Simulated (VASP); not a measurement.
# Ni (Fm-3m) in VASP: a series of runs, part 2 of 2

VASP 6.6.1. Earlier steps stand in the parts before.

## Step 3: Single point, PBE, collinear spin, ferromagnetic start

INCAR reads:

```
SYSTEM = Ni
PREC = Accurate ; ENCUT = 520
EDIFF = 1E-7 ; ISMEAR = -1
SIGMA = 0.05 ; LREAL = .FALSE.
LASPH = .TRUE. ; NELM = 150
ALGO = Normal ; ISIF = 2
LWAVE = .FALSE. ; LCHARG = .FALSE.
ISPIN = 2 ; MAGMOM = 0.4 0.4
LORBIT = 11 ; LMAXMIX = 4
GGA = PE ; ISYM = 0
NBANDS = 21
```

KPOINTS reads:

```
Automatic mesh
0
G
  8 14 12
  0 0 0
```

POSCAR reads:

```
Ni
1.0
   -1.7666800000     -3.5333600000     -1.7666800000
   -1.7666800000      0.0000000000     -1.7666800000
    1.7666800000      0.0000000000     -1.7666800000
Ni
2
Direct
    0.0000000000      0.0000000000      0.0000000000
    0.5000000000      0.0000000000      0.5000000000
```

Potentials or basis: VASP PAW PBE potentials, release 64 (Ni).

Run with:

```bash
> cat potpaw_PBE.64/Ni/POTCAR > POTCAR
> mpirun -np 1 vasp_std > vasp.out
```

OUTCAR:

```text
SYSTEM = Ni
   PREC = Accurate
   ENCUT = 520
   EDIFF = 1E-7
   ISMEAR = -1
   LREAL = .FALSE.
   LASPH = .TRUE.
   NELM = 150
   ISIF = 2
   ISPIN = 2
   LORBIT = 11
   GGA = PE
   ISYM = 0

 ion  position               nearest neighbor table
   1  0.000  0.000  0.000-   2 2.50   2 2.50   2 2.50   2 2.50   2 2.50   2 2.50   2 2.50   2 2.50

   2  0.500  0.000  0.500-   1 2.50   1 2.50   1 2.50   1 2.50   1 2.50   1 2.50   1 2.50   1 2.50

IMPORTANT INFORMATION: All symmetrisations will be switched off!
NOSYMM: (Re-)initialisation of all symmetry stuff for point group C_1.

----------------------------------------------------------------------------------------

                                     Primitive cell

  volume of cell :      22.0564

  direct lattice vectors                    reciprocal lattice vectors
    -1.766680000 -3.533360000 -1.766680000     0.000000000 -0.283016732  0.000000000
    -1.766680000  0.000000000 -1.766680000    -0.283016732  0.283016732 -0.283016732
     1.766680000  0.000000000 -1.766680000     0.283016732  0.000000000 -0.283016732

  length of vectors
     4.327464539  2.498462816  2.498462816     0.283016732  0.490199359  0.400246101

  position of ions in fractional coordinates (direct lattice)
     0.000000000  0.000000000  0.000000000
     0.500000000  0.000000000  0.500000000

  ion indices of the primitive-cell ions
   primitive index   ion index
                 1           1
                 2           2

----------------------------------------------------------------------------------------

 KPOINTS: Automatic mesh

Automatic generation of k-mesh.
 Grid dimensions read from file:
 generate k-points for:    8   14   12

 Generating k-lattice:

  Cartesian coordinates                     Fractional coordinates (reciprocal lattice)
     0.000000000 -0.035377091  0.000000000     0.125000000  0.000000000  0.000000000
    -0.020215481  0.020215481 -0.020215481     0.000000000  0.071428571  0.000000000
     0.023584728  0.000000000 -0.023584728     0.000000000  0.000000000  0.083333333

  Length of vectors
     0.035377091  0.035014240  0.033353842

  Shift w.r.t. Gamma in fractional coordinates (k-lattice)
     0.000000000  0.000000000  0.000000000

 -----------------------------------------------------------------------------
|                                                                             |
|           W    W    AA    RRRRR   N    N  II  N    N   GGGG   !!!           |
|           W    W   A  A   R    R  NN   N  II  NN   N  G    G  !!!           |
|           W    W  A    A  R    R  N N  N  II  N N  N  G       !!!           |
|           W WW W  AAAAAA  RRRRR   N  N N  II  N  N N  G  GGG   !            |
|           WW  WW  A    A  R   R   N   NN  II  N   NN  G    G                |
|           W    W  A    A  R    R  N    N  II  N    N   GGGG   !!!           |
|                                                                             |
|     Your reciprocal lattice and k-lattice belong to different lattice       |
|     classes:                                                                |
|                                                                             |
|        The reciprocal lattice is simple tetragonal,                         |
|        whereas your k-lattice is simple monoclinic.                         |
|                                                                             |
|     Results are often still useful ...                                      |
|                                                                             |
 -----------------------------------------------------------------------------

 WARNING: IBZKPT: internal override: KBLOWUP is changed to .FALSE.
      ... skipping the blow-up phase ...

 Subroutine IBZKPT returns following result:
 ===========================================

 Found    676 irreducible k-points:

[... 44 lines left out ...]
   NELM   =    150;   NELMIN=  2; NELMDL= -5     # of ELM steps
   EDIFF  = 0.1E-06   stopping-criterion for ELM
   LREAL  =      F    real-space projection
   EDIFFG = 0.1E-05   stopping-criterion for IOM
   NSW    =      0    number of steps for IOM
   IBRION =     -1    ionic relax: 0-MD 1-quasi-New 2-CG
   NFREE  =      0    steps in history (QN), initial steepest desc. (CG)
   ISIF   =      2    stress and relaxation
   ISYM   =      0    0-nonsym 1-usesym 2-fastsym
   POTIM  = 0.5000    time-step for ionic-motion
   TEBEG  =    0.0;   TEEND  =   0.0 temperature during run
   PSTRESS=    0.0 pullay stress
   NELECT =      20.0000    total number of electrons
   NUPDOWN=      -1.0000    fix difference up-down
   EMIN   =  10.00;   EMAX   =-10.00  energy-range for DOS
   EFERMI =   0.00;   METHOD = LEGACY
   ISMEAR =    -1;   SIGMA  =   0.05  broadening in eV -4-tet -1-fermi 0-gaus
   EFERMI_NEDOS =   21; number of points for ismear=-14 and -15
   IALGO  =     38    algorithm
   IMIX   =      4    mixing-type and parameters
     AMIX     =   0.40;   BMIX     =  1.00
     AMIX_MAG =   1.60;   BMIX_MAG =  1.00
  volume/ion in A,a.u.               =      11.03        74.42
  Fermi-wavevector in a.u.,A,eV,Ry     =   1.584554  2.994372 34.161646  2.510810
  Thomas-Fermi vector in A             =   2.684154
   LORBIT       =     11    0 simple, 1 ext, 2 COOP (PROOUT), +10 PAW based schemes
   GGA     = PE    functional components
   LHFCALC =     F    Hartree Fock is set to
   AEXX    =    0.0000 exact exchange contribution
   IVDW    =     0    specifies the selected vdW correction
   LEPSILON=     F    determine dielectric tensor
   LRPA    =     F    only Hartree local field effects (RPA)
 spin polarized calculation
  energy-cutoff  :      520.00
  volume of cell :       22.06
 maximum number of plane-waves:       613
   NGX = 17   NGY =  9   NGZ =  9

 number of electron      19.9999988 magnetization       1.2738806

 Free energy of the ion-electron system (eV)
  ---------------------------------------------------
  ext. energy  EPLUGINS =         0.00000000
  ---------------------------------------------------
  free energy    TOTEN  =       -10.95080121 eV

  energy without entropy =      -10.92083401  energy(sigma->0) =      -10.93581761

 E-fermi :   9.1843     XC(G=0): -13.1764

 val. band max:        9.1834138911   @ k =   0.5000   0.0000   0.2500
 cond. band min:       9.1865488968   @ k =  -0.1250   0.4286   0.2500
 fundamental gap:      0.0031350058
 Fermi energy:         9.1842661079

 spin component 1

 k-point     1 :       0.0000    0.0000    0.0000
  band No.  band energies     occupation
      1       0.2694      1.00000
      2       4.6139      1.00000
      3       5.0528      1.00000
      4       6.7746      1.00000
      5       6.7761      1.00000
      6       6.7779      1.00000
[... 565 lines left out ...]
     20      37.8896      0.00000
     21      38.3830      0.00000

 [... further k-points ...]

 spin component 2

 k-point     1 :       0.0000    0.0000    0.0000
  band No.  band energies     occupation
      1       0.2343      1.00000
      2       4.9662      1.00000
      3       5.6799      1.00000
      4       7.5410      1.00000
      5       7.5415      1.00000
      6       7.5419      1.00000
[... 565 lines left out ...]
     20      37.8777      0.00000
     21      38.3451      0.00000

 [... further k-points ...]
[... 5 lines left out ...]
  --------------------------------------------------------------------------------------
  -------------------------------------------------------------------------------------
  Total       -0.3301529     -0.3089493     -0.3301583      0.0013745      0.0013738     -0.0178611
  in kB      -23.9823647    -22.4421306    -23.9827612      0.0998405      0.0997950     -1.2974345
  external PRESSURE =     -23.4690855 kB  Pullay stress =       0.0000000 kB

 VOLUME and BASIS-vectors are now :
 -----------------------------------------------------------------------------
  energy-cutoff  :      520.00
  volume of cell :       22.06
      direct lattice vectors                 reciprocal lattice vectors
    -1.766680000 -3.533360000 -1.766680000     0.000000000 -0.283016732  0.000000000
    -1.766680000  0.000000000 -1.766680000    -0.283016732  0.283016732 -0.283016732
     1.766680000  0.000000000 -1.766680000     0.283016732  0.000000000 -0.283016732

 POSITION                                       TOTAL-FORCE (eV/Angst)
 -----------------------------------------------------------------------------------
      0.00000      0.00000      0.00000        -0.000000     -0.000000      0.000000
      0.00000     -1.76668     -1.76668         0.000000      0.000000     -0.000000
 -----------------------------------------------------------------------------------
    total drift:                               -0.000000      0.000000      0.000000

  FREE ENERGIE OF THE ION-ELECTRON SYSTEM (eV)
  ---------------------------------------------------
  free  energy   TOTEN  =       -10.9508012077 eV

  energy  without entropy=      -10.9208340125  energy(sigma->0) =      -10.93581761

 total charge

# of ion       s       p       d       tot
------------------------------------------
    1        0.492   0.487   8.307   9.286
    2        0.492   0.487   8.307   9.286
--------------------------------------------------
tot          0.984   0.973  16.614  18.572

 magnetization (x)

# of ion       s       p       d       tot
------------------------------------------
    1       -0.006  -0.025   0.681   0.650
    2       -0.006  -0.025   0.681   0.650
--------------------------------------------------
tot         -0.013  -0.049   1.362   1.300
```

Wall time 16 min (1 thread of Intel Xeon 8259CL, shared host); peak memory 0.5 GiB.

Results:

- Free energy: -10.9508 eV
- Pressure: -2.3 GPa
- Net moment: 1.27 μB per cell
- Site moments: Ni +0.65 μB
- Valence electrons inside the program's atomic spheres: Ni 9.29
